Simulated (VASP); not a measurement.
# WS in VASP: a series of runs

The runs below take WS through single point, relaxation of the atoms, with PBE.

All numbers are computed with VASP 6.6.1; they aren't measurements. Logs are shortened: lines on timing, memory, paths and dates and some standing lists are left out, and cuts for length are marked.

### Step 1. The cell of the first run

The cell holds a slab with vacuum, 4 atoms: a = 3.184 Å, b = 3.184 Å, c = 31.951 Å, α = 90.00°, β = 90.00°, γ = 120.00°.

### Step 2. Single point, PBE

INCAR reads:

```
PREC = Accurate
ENCUT = 520
EDIFF = 1E-6
ISMEAR = -1
SIGMA = 0.05
LREAL = False
LASPH = True
NELM = 60
ALGO = Normal
ISIF = 2
LWAVE = False
LCHARG = False
GGA = PE
NBANDS = 28
```

KPOINTS reads:

```
Automatic mesh
0
Gamma
  10 10 1
```

POSCAR reads:

```
WS
1.0
    3.1835163551      0.0000000000      0.0000000000
   -1.5917581776      2.7570060369      0.0000000000
    0.0000000000      0.0000000000     31.9505778900
W S
2 2
Direct
    0.3333333333      0.6666666667      0.2352774879
    0.3333333333      0.6666666667      0.7647225121
    0.6666666667      0.3333333333      0.2832245300
    0.6666666667      0.3333333333      0.7167754700
```

Potentials or basis: VASP PAW PBE potentials, release 64 (W_sv, S).

Started as:

```console
> cat potpaw_PBE.64/W_sv/POTCAR potpaw_PBE.64/S/POTCAR > POTCAR
> mpirun -np 1 vasp_std > vasp.out
```

OUTCAR:

```text
PREC = Accurate
   ENCUT = 520
   EDIFF = 1E-6
   ISMEAR = -1
   LREAL = False
   LASPH = True
   NELM = 60
   ISIF = 2
   GGA = PE

 ion  position               nearest neighbor table
   1  0.333  0.667  0.235-   3 2.39   3 2.39   3 2.39
   2  0.333  0.667  0.765-   4 2.39   4 2.39   4 2.39
   3  0.667  0.333  0.283-   1 2.39   1 2.39   1 2.39
   4  0.667  0.333  0.717-   2 2.39   2 2.39   2 2.39

  LATTYP: Found a hexagonal cell.
 ALAT       =     3.1835163551
 C/A-ratio  =    10.0362537289

  Lattice vectors:

 A1 = (   3.1835163551,   0.0000000000,   0.0000000000)
 A2 = (  -1.5917581776,   2.7570060369,   0.0000000000)
 A3 = (   0.0000000000,   0.0000000000,  31.9505778900)

Analysis of symmetry for initial positions (statically):
=====================================================================
 Subroutine PRICEL returns:
 Original cell was already a primitive cell.

 Routine SETGRP: Setting up the symmetry group for a
 hexagonal supercell.

 Subroutine GETGRP returns: Found 12 space group operations
 (whereof 12 operations were pure point group operations)
 out of a pool of 24 trial point group operations.

The static configuration has the point symmetry D_3h.

Analysis of symmetry for dynamics (positions and initial velocities):
=====================================================================
 Subroutine PRICEL returns:
 Original cell was already a primitive cell.

 Routine SETGRP: Setting up the symmetry group for a
 hexagonal supercell.

 Subroutine GETGRP returns: Found 12 space group operations
 (whereof 12 operations were pure point group operations)
 out of a pool of 24 trial point group operations.

The dynamic configuration has the point symmetry D_3h.

 Subroutine INISYM returns: Found 12 space group operations
 (whereof 12 operations are pure point group operations),
 and found     1 'primitive' translations

----------------------------------------------------------------------------------------

                                     Primitive cell

  volume of cell :     280.4294

  direct lattice vectors                    reciprocal lattice vectors
     3.183516355  0.000000000  0.000000000     0.314118066  0.181356150  0.000000000
    -1.591758178  2.757006037  0.000000000     0.000000000  0.362712300  0.000000000
     0.000000000  0.000000000 31.950577890     0.000000000  0.000000000  0.031298338

  length of vectors
     3.183516355  3.183516355 31.950577890     0.362712300  0.362712300  0.031298338

  position of ions in fractional coordinates (direct lattice)
     0.333333333  0.666666667  0.235277488
     0.333333333  0.666666667  0.764722512
     0.666666667  0.333333333  0.283224530
     0.666666667  0.333333333  0.716775470

  ion indices of the primitive-cell ions
   primitive index   ion index
                 1           1
                 2           2
                 3           3
                 4           4

----------------------------------------------------------------------------------------

 KPOINTS: Automatic mesh

Automatic generation of k-mesh.
 Grid dimensions read from file:
 generate k-points for:   10   10    1

 Generating k-lattice:

  Cartesian coordinates                     Fractional coordinates (reciprocal lattice)
     0.031411807  0.018135615  0.000000000     0.100000000 -0.000000000  0.000000000
     0.000000000  0.036271230  0.000000000     0.000000000  0.100000000  0.000000000
     0.000000000  0.000000000  0.031298338     0.000000000  0.000000000  1.000000000

  Length of vectors
     0.036271230  0.036271230  0.031298338

  Shift w.r.t. Gamma in fractional coordinates (k-lattice)
     0.000000000  0.000000000  0.000000000

 Subroutine IBZKPT returns following result:
 ===========================================

 Found     14 irreducible k-points:

 Following reciprocal coordinates:
            Coordinates               Weight
  0.000000  0.000000  0.000000      1.000000
  0.100000  0.000000  0.000000      6.000000
  0.200000  0.000000  0.000000      6.000000
  0.300000 -0.000000  0.000000      6.000000
  0.400000  0.000000  0.000000      6.000000
  0.500000  0.000000  0.000000      3.000000
  0.100000  0.100000  0.000000      6.000000
  0.200000  0.100000  0.000000     12.000000
  0.300000  0.100000  0.000000     12.000000
  0.400000  0.100000  0.000000     12.000000
  0.200000  0.200000  0.000000      6.000000
  0.300000  0.200000  0.000000     12.000000
  0.400000  0.200000  0.000000      6.000000
  0.300000  0.300000  0.000000      6.000000
   k-points           NKPTS =     14   k-points in BZ     NKDIM =     14   number of bands    NBANDS=     28
   number of dos      NEDOS =    301   number of ions     NIONS =      4
   total plane-waves  NPLWV = 138240
   dimension x,y,z NGX =    24 NGY =   24 NGZ =  240
   dimension x,y,z NGXF=    48 NGYF=   48 NGZF=  480
   ions per type =               2   2
   NGX,Y,Z   is equivalent  to a cutoff of  12.53, 12.53, 12.49 a.u.
   NGXF,Y,Z  is equivalent  to a cutoff of  25.07, 25.07, 24.98 a.u.
 SYSTEM =  unknown system
   PREC   = accura    normal or accurate (medium, high low for compatibility)
   ISTART =      0    job   : 0-new  1-cont  2-samecut
   ICHARG =      2    charge: 1-file 2-atom 10-const
   ISPIN  =      1    spin polarized calculation?
   LNONCOLLINEAR =      F non collinear calculations
   LSORBIT =      F    spin-orbit coupling
   LASPH  =      T    aspherical Exc in radial PAW
   ENCUT  =  520.0 eV  38.22 Ry    6.18 a.u.   5.92  5.92 59.41*2*pi/ulx,y,z
   NELM   =     60;   NELMIN=  2; NELMDL= -5     # of ELM steps
   EDIFF  = 0.1E-05   stopping-criterion for ELM
   LREAL  =      F    real-space projection
   EDIFFG = 0.1E-04   stopping-criterion for IOM
   NSW    =      0    number of steps for IOM
   IBRION =     -1    ionic relax: 0-MD 1-quasi-New 2-CG
   NFREE  =      0    steps in history (QN), initial steepest desc. (CG)
   ISIF   =      2    stress and relaxation
   ISYM   =      2    0-nonsym 1-usesym 2-fastsym
   POTIM  = 0.5000    time-step for ionic-motion
   TEBEG  =    0.0;   TEEND  =   0.0 temperature during run
   PSTRESS=    0.0 pullay stress
   NELECT =      40.0000    total number of electrons
   NUPDOWN=      -1.0000    fix difference up-down
   EMIN   =  10.00;   EMAX   =-10.00  energy-range for DOS
   EFERMI =   0.00;   METHOD = LEGACY
   ISMEAR =    -1;   SIGMA  =   0.05  broadening in eV -4-tet -1-fermi 0-gaus
   EFERMI_NEDOS =   21; number of points for ismear=-14 and -15
   IALGO  =     38    algorithm
   IMIX   =      4    mixing-type and parameters
     AMIX     =   0.40;   BMIX     =  1.00
     AMIX_MAG =   1.60;   BMIX_MAG =  1.00
  volume/ion in A,a.u.               =      70.11       473.11
  Fermi-wavevector in a.u.,A,eV,Ry     =   0.855369  1.616414  9.954793  0.731657
  Thomas-Fermi vector in A             =   1.972108
   LORBIT       =      0    0 simple, 1 ext, 2 COOP (PROOUT), +10 PAW based schemes
   GGA     = PE    functional components
   LHFCALC =     F    Hartree Fock is set to
   AEXX    =    0.0000 exact exchange contribution
   IVDW    =     0    specifies the selected vdW correction
   LEPSILON=     F    determine dielectric tensor
   LRPA    =     F    only Hartree local field effects (RPA)
 non-spin polarized calculation
  energy-cutoff  :      520.00
  volume of cell :      280.43
 maximum number of plane-waves:      7598
 NGX is ok and might be reduce to    24
   NGX = 11   NGY = 11   NGZ =119

 number of electron      39.9999998 magnetization

 Free energy of the ion-electron system (eV)
  ---------------------------------------------------
  ext. energy  EPLUGINS =         0.00000000
  ---------------------------------------------------
  free energy    TOTEN  =       -32.15840377 eV

  energy without entropy =      -32.15243344  energy(sigma->0) =      -32.15541860

 E-fermi :  -1.6297     XC(G=0):  -3.9261

 val. band max:       -1.7180569087   @ k =   0.5000   0.0000   0.0000
 cond. band min:      -1.5002846044   @ k =   0.1000   0.1000   0.0000
 fundamental gap:      0.2177723044
 Fermi energy:        -1.6297170151

 k-point     1 :       0.0000    0.0000    0.0000
  band No.  band energies     occupation
      1     -76.0099      2.00000
      2     -76.0099      2.00000
      3     -40.2635      2.00000
      4     -40.2635      2.00000
      5     -39.9808      2.00000
      6     -39.9808      2.00000
[... 20 lines left out ...]
     27       1.4733      0.00000
     28       1.4733      0.00000

 k-point     2 :       0.1000    0.0000    0.0000
  band No.  band energies     occupation
      1     -76.0084      2.00000
      2     -76.0084      2.00000
      3     -40.2591      2.00000
      4     -40.2591      2.00000
      5     -40.0098      2.00000
      6     -40.0098      2.00000
[... 20 lines left out ...]
     27       1.5978      0.00000
     28       1.5978      0.00000

 k-point     3 :       0.2000    0.0000    0.0000
  band No.  band energies     occupation
      1     -76.0046      2.00000
      2     -76.0045      2.00000
      3     -40.2476      2.00000
      4     -40.2476      2.00000
      5     -40.0849      2.00000
      6     -40.0849      2.00000
[... 20 lines left out ...]
     27       1.8024      0.00000
     28       1.8024      0.00000

 k-point     4 :       0.3000   -0.0000    0.0000
  band No.  band energies     occupation
      1     -75.9998      2.00000
      2     -75.9998      2.00000
      3     -40.2340      2.00000
      4     -40.2340      2.00000
      5     -40.1758      2.00000
      6     -40.1758      2.00000
[... 20 lines left out ...]
     27       2.2844      0.00000
     28       2.2851      0.00000

 k-point     5 :       0.4000    0.0000    0.0000
  band No.  band energies     occupation
      1     -75.9959      2.00000
      2     -75.9959      2.00000
      3     -40.2527      2.00000
      4     -40.2527      2.00000
      5     -40.2186      2.00000
      6     -40.2186      2.00000
[... 20 lines left out ...]
     27       3.0981      0.00000
     28       3.0983      0.00000

 k-point     6 :       0.5000    0.0000    0.0000
  band No.  band energies     occupation
      1     -75.9944      2.00000
      2     -75.9944      2.00000
      3     -40.2793      2.00000
      4     -40.2793      2.00000
      5     -40.2153      2.00000
      6     -40.2153      2.00000
[... 20 lines left out ...]
     27       3.1771      0.00000
     28       3.1771      0.00000

 k-point     7 :       0.1000    0.1000    0.0000
  band No.  band energies     occupation
      1     -76.0058      2.00000
      2     -76.0058      2.00000
      3     -40.2511      2.00000
      4     -40.2511      2.00000
      5     -40.0597      2.00000
      6     -40.0597      2.00000
[... 20 lines left out ...]
     27       1.8558      0.00000
     28       1.8563      0.00000

 k-point     8 :       0.2000    0.1000    0.0000
  band No.  band energies     occupation
      1     -76.0014      2.00000
      2     -76.0014      2.00000
      3     -40.2384      2.00000
      4     -40.2384      2.00000
      5     -40.1377      2.00000
      6     -40.1377      2.00000
[... 20 lines left out ...]
     27       2.3061      0.00000
     28       2.3071      0.00000

 k-point     9 :       0.3000    0.1000    0.0000
  band No.  band energies     occupation
      1     -75.9971      2.00000
      2     -75.9971      2.00000
      3     -40.2297      2.00000
      4     -40.2297      2.00000
      5     -40.2105      2.00000
      6     -40.2105      2.00000
[... 20 lines left out ...]
     27       2.9678      0.00000
     28       2.9683      0.00000

 k-point    10 :       0.4000    0.1000    0.0000
  band No.  band energies     occupation
      1     -75.9944      2.00000
      2     -75.9944      2.00000
      3     -40.2641      2.00000
      4     -40.2641      2.00000
      5     -40.2151      2.00000
      6     -40.2151      2.00000
[... 20 lines left out ...]
     27       3.2431      0.00000
     28       3.2431      0.00000

 k-point    11 :       0.2000    0.2000    0.0000
  band No.  band energies     occupation
      1     -75.9976      2.00000
      2     -75.9976      2.00000
      3     -40.2279      2.00000
      4     -40.2279      2.00000
      5     -40.1906      2.00000
      6     -40.1906      2.00000
[... 20 lines left out ...]
     27       2.9957      0.00000
     28       2.9965      0.00000

 k-point    12 :       0.3000    0.2000    0.0000
  band No.  band energies     occupation
      1     -75.9944      2.00000
      2     -75.9944      2.00000
      3     -40.2332      2.00000
      4     -40.2332      2.00000
      5     -40.2136      2.00000
      6     -40.2136      2.00000
[... 20 lines left out ...]
     27       3.3456      0.00000
     28       3.3457      0.00000

 k-point    13 :       0.4000    0.2000    0.0000
  band No.  band energies     occupation
      1     -75.9932      2.00000
      2     -75.9932      2.00000
      3     -40.2445      2.00000
      4     -40.2445      2.00000
      5     -40.2117      2.00000
      6     -40.2117      2.00000
[... 20 lines left out ...]
     27       3.0280      0.00000
     28       3.0280      0.00000

 k-point    14 :       0.3000    0.3000    0.0000
  band No.  band energies     occupation
      1     -75.9928      2.00000
      2     -75.9928      2.00000
      3     -40.2169      2.00000
      4     -40.2169      2.00000
      5     -40.2095      2.00000
      6     -40.2095      2.00000
[... 20 lines left out ...]
     27       3.0386      0.00000
     28       3.0386      0.00000

------------------------ aborting loop because EDIFF is reached ----------------------------------------

  FORCE on cell =-STRESS in cart. coord.  units (eV):
  Direction    XX          YY          ZZ          XY          YZ          ZX
  --------------------------------------------------------------------------------------
  -------------------------------------------------------------------------------------
  Total      -10.2527799    -10.2527799     -0.0867545      0.0000000     -0.0000000      0.0000000
  in kB      -58.5772120    -58.5772120     -0.4956544      0.0000000     -0.0000000      0.0000000
  external PRESSURE =     -39.2166928 kB  Pullay stress =       0.0000000 kB

 VOLUME and BASIS-vectors are now :
 -----------------------------------------------------------------------------
  energy-cutoff  :      520.00
  volume of cell :      280.43
      direct lattice vectors                 reciprocal lattice vectors
     3.183516355  0.000000000  0.000000000     0.314118066  0.181356150  0.000000000
    -1.591758178  2.757006037  0.000000000     0.000000000  0.362712300  0.000000000
     0.000000000  0.000000000 31.950577890     0.000000000  0.000000000  0.031298338

 POSITION                                       TOTAL-FORCE (eV/Angst)
 -----------------------------------------------------------------------------------
     -0.00000      1.83800      7.51725         0.000000      0.000000      0.015843
     -0.00000      1.83800     24.43333         0.000000      0.000000     -0.015843
      1.59176      0.91900      9.04919        -0.000000     -0.000000     -0.015806
      1.59176      0.91900     22.90139         0.000000     -0.000000      0.015806
 -----------------------------------------------------------------------------------
    total drift:                                0.000000     -0.000000     -0.000000

  FREE ENERGIE OF THE ION-ELECTRON SYSTEM (eV)
  ---------------------------------------------------
  free  energy   TOTEN  =       -32.1584037704 eV

  energy  without entropy=      -32.1524334371  energy(sigma->0) =      -32.15541860
```

Run time: 3.9 min. Hardware: 1 thread of AMD EPYC 7R13, shared host; peak memory 0.36 GiB.

Results:

```
Free energy            : -32.1584 eV
Largest force          : 0.016 eV/Å
Band gap on the k mesh : 0.22 eV (least direct gap 0.72 eV)
```

Forces in eV/Å, atoms in the order of the input:
```
W    0.000  0.000  0.016
W    0.000  0.000 -0.016
S    0.000  0.000 -0.016
S    0.000  0.000  0.016
```

Caveat: spin-orbit coupling is left out, which moves the levels of the heavy elements.

### Step 3. Relaxation of the atoms, PBE

INCAR reads:

```
SYSTEM = WS
PREC     = Accurate       ! precision mode
ENCUT    = 520            ! plane-wave cutoff, eV
EDIFF    = 1E-6           ! SCF threshold, eV
ISMEAR   = -1             ! smearing method
SIGMA    = 0.05           ! smearing width, eV
LREAL    = .False.        ! projectors in reciprocal space
LASPH    = .True.         ! aspherical terms in the spheres
NELM     = 60             ! most SCF steps
ALGO     = Normal         ! electronic algorithm
ISIF     = 2              ! what is computed and relaxed
LWAVE    = .False.        ! write WAVECAR
LCHARG   = .False.        ! write CHGCAR
GGA      = PE             ! functional
IBRION   = 2              ! ionic algorithm
NSW      = 80             ! ionic steps
EDIFFG   = -0.02          ! ionic threshold
```

KPOINTS reads:

```
Automatic mesh
0
Gamma
  10 10 1
  0 0 0
```

POSCAR reads:

```
WS
1.0
    3.1835163551      0.0000000000      0.0000000000
   -1.5917581776      2.7570060369      0.0000000000
    0.0000000000      0.0000000000     31.9505778900
W S
2 2
Direct
    0.3333333300      0.6666666600      0.2347375383
    0.3333333300      0.6666666600      0.7652624617
    0.6666666700      0.3333333400      0.2835461018
    0.6666666700      0.3333333400      0.7164538982
```

Potentials or basis: VASP PAW PBE potentials, release 64 (W_sv, S).

Started as:

```console
> cat potpaw_PBE.64/W_sv/POTCAR potpaw_PBE.64/S/POTCAR > POTCAR
> mpirun -np 1 vasp_std > vasp.out
```

Run time: 4.8 min. Hardware: 1 thread of Oxide Virtual Turin-like, shared host; peak memory 0.38 GiB.

Results (log left out):

| Item | Value |
| --- | --- |
| Free energy | -32.1584 eV |
| Energy gained by relaxing | 3.6 meV/atom |
| Ionic steps | 3 |
| Band gap on the k mesh | 0.22 eV (least direct gap 0.72 eV) |

Step by step:
| step | energy change (eV) | largest force (eV/Å) | pressure (GPa) |
| --- | --- | --- | --- |
| 1 | 0.0000 | 0.4962 | -4.44 |
| 2 | -0.0074 | 0.3521 | -3.52 |
| 3 | -0.0142 | 0.0013 | -3.90 |

Final structure:
```
W S
1.0
     3.18352    0.00000    0.00000
    -1.59176    2.75701    0.00000
     0.00000    0.00000   31.95058
W S
2 2
Cartesian
  0.0000 1.8380 7.5142
  0.0000 1.8380 24.4364
  1.5918 0.9190 9.0452
  1.5918 0.9190 22.9053
```

Levels at points of the mesh, in eV from the valence-band top:
| k point | band 18 | band 19 | band 20 | band 21 | band 22 | band 23 |
| --- | --- | --- | --- | --- | --- | --- |
| (0.00, 0.00, 0.00) | -0.72 | -0.39 | -0.39 | 0.40 | 0.40 | 0.40 |
| (0.50, 0.00, 0.00) | -1.41 | 0.00 | 0.00 | 1.57 | 1.57 | 2.73 |

Caveat: spin-orbit coupling is left out, which moves the levels of the heavy elements.
